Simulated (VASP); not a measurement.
# TiCo2 (Fd-3m) in VASP: a series of runs, part 2 of 2

VASP 6.6.1. The steps go on from the part before.

### Step 3. Single point, PBEsol, collinear spin, ferrimagnetic start

File INCAR:

```
PREC = Accurate ; ENCUT = 520
EDIFF = 1E-6 ; ISMEAR = 0
SIGMA = 0.1 ; LREAL = F
LASPH = T ; NELM = 150
ALGO = Fast ; ISIF = 2
LWAVE = F ; LCHARG = F
ISPIN = 2 ; MAGMOM = -0.33 -0.33 0.85 0.85 0.85 0.85
LORBIT = 11 ; LMAXMIX = 4
GGA = PS ; NBANDS = 43
```

File KPOINTS:

```
regular mesh
0
Gamma
  6 6 6
```

File POSCAR:

```
TiCo2
1.0
    0.0000000000      3.2763183082      3.2763183082
    3.2763183082      0.0000000000      3.2763183082
    3.2763183082      3.2763183082      0.0000000000
Ti Co
2 4
Direct
    0.5000000000      0.5000000000      0.5000000000
    0.7500000000      0.7500000000      0.7500000000
    0.1250000000      0.1250000000      0.1250000000
    0.6250000000      0.1250000000      0.1250000000
    0.1250000000      0.1250000000      0.6250000000
    0.1250000000      0.6250000000      0.1250000000
```

Potentials or basis: VASP PAW PBE potentials, release 64 (Ti_sv, Co).

On the command line:

```
> cat potpaw_PBE.64/Ti_sv/POTCAR potpaw_PBE.64/Co/POTCAR > POTCAR
> mpirun -np 1 vasp_std > vasp.out
```

OUTCAR:

```text
PREC = Accurate
   ENCUT = 520
   EDIFF = 1E-6
   ISMEAR = 0
   LREAL = F
   LASPH = T
   NELM = 150
   ISIF = 2
   ISPIN = 2
   LORBIT = 11
   GGA = PS

 ion  position               nearest neighbor table
   1  0.500  0.500  0.500-   3 2.72   5 2.72   6 2.72   3 2.72   4 2.72   5 2.72   3 2.72   4 2.72
                             6 2.72   4 2.72   5 2.72   6 2.72   2 2.84   2 2.84   2 2.84   2 2.84
   2  0.750  0.750  0.750-   4 2.72   5 2.72   6 2.72   3 2.72   4 2.72   6 2.72   3 2.72   4 2.72
                             5 2.72   3 2.72   5 2.72   6 2.72   1 2.84   1 2.84   1 2.84   1 2.84
   3  0.125  0.125  0.125-   4 2.32   5 2.32   6 2.32   5 2.32   6 2.32   4 2.32   1 2.72   2 2.72
                             1 2.72   2 2.72   1 2.72   2 2.72
   4  0.625  0.125  0.125-   3 2.32   5 2.32   6 2.32   3 2.32   5 2.32   6 2.32   2 2.72   1 2.72
                             1 2.72   2 2.72   2 2.72   1 2.72
   5  0.125  0.125  0.625-   3 2.32   3 2.32   4 2.32   6 2.32   6 2.32   4 2.32   1 2.72   2 2.72
                             1 2.72   2 2.72   1 2.72   2 2.72
   6  0.125  0.625  0.125-   3 2.32   5 2.32   3 2.32   4 2.32   5 2.32   4 2.32   2 2.72   1 2.72
                             2 2.72   2 2.72   1 2.72   1 2.72

  LATTYP: Found a face centered cubic cell.
 ALAT       =     6.5526366164

  Lattice vectors:

[... 1656 lines left out ...]
  in kB       -6.4658625     -6.4658625     -6.4658625     -0.0000000     -0.0000000      0.0000000
  external PRESSURE =      -6.4658625 kB  Pullay stress =       0.0000000 kB

 VOLUME and BASIS-vectors are now :
 -----------------------------------------------------------------------------
  energy-cutoff  :      520.00
  volume of cell :       70.34
      direct lattice vectors                 reciprocal lattice vectors
     0.000000000  3.276318308  3.276318308    -0.152610324  0.152610324  0.152610324
     3.276318308  0.000000000  3.276318308     0.152610324 -0.152610324  0.152610324
     3.276318308  3.276318308  0.000000000     0.152610324  0.152610324 -0.152610324

 POSITION                                       TOTAL-FORCE (eV/Angst)
 -----------------------------------------------------------------------------------
      3.27632      3.27632      3.27632         0.000000      0.000000      0.000000
      4.91448      4.91448      4.91448        -0.000000     -0.000000     -0.000000
      0.81908      0.81908      0.81908        -0.000000     -0.000000      0.000000
      0.81908      2.45724      2.45724        -0.000000     -0.000000      0.000000
      2.45724      2.45724      0.81908        -0.000000     -0.000000      0.000000
      2.45724      0.81908      2.45724        -0.000000     -0.000000      0.000000
 -----------------------------------------------------------------------------------
    total drift:                                0.000000      0.000000      0.000000

  FREE ENERGIE OF THE ION-ELECTRON SYSTEM (eV)
  ---------------------------------------------------
  free  energy   TOTEN  =       -49.7426942879 eV

  energy  without entropy=      -49.6962317302  energy(sigma->0) =      -49.71946301

 total charge

# of ion       s       p       d       tot
------------------------------------------
    1        2.230   6.167   1.865  10.262
    2        2.230   6.167   1.865  10.262
    3        0.566   0.610   7.354   8.529
    4        0.566   0.610   7.354   8.529
    5        0.566   0.610   7.354   8.529
    6        0.566   0.610   7.354   8.529
--------------------------------------------------
tot          6.724  14.773  33.144  54.641

 magnetization (x)

# of ion       s       p       d       tot
------------------------------------------
    1       -0.000  -0.001  -0.007  -0.008
    2       -0.000  -0.001  -0.007  -0.008
    3       -0.000  -0.000   0.034   0.034
    4       -0.000  -0.000   0.034   0.034
    5       -0.000  -0.000   0.034   0.034
    6       -0.000  -0.000   0.034   0.034
--------------------------------------------------
tot         -0.000  -0.002   0.120   0.119
```

stdout:

```text
POSCAR found type information on POSCAR TiCo
 POSCAR found :  2 types and       6 ions
 scaLAPACK will be used
 -----------------------------------------------------------------------------
|                                                                             |
|                                                                             |
|     You enforced a specific xc type in the INCAR file but a different       |
|     I HOPE YOU KNOW WHAT YOU ARE DOING!                                     |
|                                                                             |
 -----------------------------------------------------------------------------

 LDA part: xc-table for (Slater+PW92), standard interpolation
 POSCAR, INCAR and KPOINTS ok, starting setup
 FFT: planning ... GRIDC
 FFT: planning ... GRID_SOFT
 FFT: planning ... GRID
 WAVECAR not read
 entering main loop
WARNING in EDDRMM: call to ZHEGV failed, returncode =   6  3     17
WARNING in EDDRMM: call to ZHEGV failed, returncode =   6  3     11
WARNING in EDDRMM: call to ZHEGV failed, returncode =   8  4     16
WARNING in EDDRMM: call to ZHEGV failed, returncode =   6  3     12
WARNING in EDDRMM: call to ZHEGV failed, returncode =   6  3     35
WARNING in EDDRMM: call to ZHEGV failed, returncode =   6  3     36
WARNING in EDDRMM: call to ZHEGV failed, returncode =   6  3     42
```

Run time: 2.3 min. Hardware: 1 thread of Intel Xeon 6975P-C (Granite Rapids), shared host; peak memory 0.28 GiB.

What came out:

```
Free energy                                           : -49.7427 eV
Pressure                                              : -0.6 GPa
Net moment                                            : 0.11 μB per cell
Site moments                                          : Ti -0.01; Co +0.03 μB
Valence electrons inside the program's atomic spheres : Ti 10.26; Co 8.53
```

Caveat: the moments typed at the start vanished in this run; the PAW data sets were made with another functional, which shifts forces and pressure a little.

### Step 4. Single point, PBEsol

File INCAR:

```
SYSTEM = TiCo2
PREC     = Accurate       ! precision mode
ENCUT    = 520            ! plane-wave cutoff, eV
EDIFF    = 1E-6           ! SCF threshold, eV
ISMEAR   = 0              ! smearing method
SIGMA    = 0.15           ! smearing width, eV
LREAL    = .FALSE.        ! projectors in reciprocal space
LASPH    = .TRUE.         ! aspherical terms in the spheres
NELM     = 100            ! most SCF steps
ALGO     = Fast           ! electronic algorithm
ISIF     = 2              ! what is computed and relaxed
LWAVE    = .FALSE.        ! write WAVECAR
LCHARG   = .FALSE.        ! write CHGCAR
GGA      = PS             ! functional
NBANDS   = 39             ! bands
```

File KPOINTS:

```
Automatic mesh
0
G
  14 14 14
  0 0 0
```

POSCAR is that of step 3.

On the command line:

```
> cat potpaw_PBE.64/Ti_sv/POTCAR potpaw_PBE.64/Co/POTCAR > POTCAR
> mpirun -np 1 vasp_std > vasp.out
```

Run time: 6.1 min. Hardware: 1 thread of Intel Xeon 6975P-C (Granite Rapids), shared host; peak memory 0.37 GiB.

Results (log left out):

* Free energy: -49.7703 eV
* Pressure: -0.6 GPa
* Band gap on the k mesh: zero (bands 30 and 31 overlap by 0.82 eV)

Levels at points of the mesh, in eV from the Fermi level:
```csv
k point,band 26,band 27,band 28,band 29,band 30,band 31,band 32,band 33,band 34,band 35
"(0.00, 0.00, 0.00)",-0.75,-0.64,-0.64,-0.56,-0.56,-0.56,0.86,0.86,0.86,1.05
"(0.50, 0.00, 0.00)",-0.69,-0.63,-0.38,-0.38,0.14,0.14,0.57,0.57,0.86,0.93
"(0.50, 0.50, 0.00)",-1.82,-0.58,-0.58,-0.53,-0.53,-0.02,-0.02,0.93,0.93,1.65
```

Caveat: the PAW data sets were made with another functional, which shifts forces and pressure a little; the run has no spin polarisation. Spin polarisation is off, so any magnetic state and its effect on volume and gap are missing.

### Step 5. The runs side by side

| spin | k mesh | smearing | further INCAR settings | gap on the mesh (eV) | pressure (GPa) |
| --- | --- | --- | --- | --- | --- |
| off | 12 × 12 × 12 | gaussian 0.15 eV | ALGO = Fast; EDIFF = 1e-06; NBANDS = 39 | none | -0.6 |
| collinear, ferrimagnetic start | 6 × 6 × 6 | gaussian 0.1 eV | ALGO = Fast; EDIFF = 1e-06; NBANDS = 43 | none | -0.6 |
| off | 14 × 14 × 14 | gaussian 0.15 eV | ALGO = Fast; EDIFF = 1e-06; NBANDS = 39 | none | -0.6 |

Alike in all rows: task single point; level PBEsol; potentials or basis VASP PAW PBE potentials, release 64 (Ti_sv, Co); cell a = 4.633 Å, angles 60.0°, 6 atoms; cutoff (eV) 520.

Caveats: the PAW data sets were made with another functional, which shifts forces and pressure a little; the moments typed at the start vanished in this run (at least some runs).

Total energies depend on the potentials used, so only differences within one code and one set of settings carry meaning.
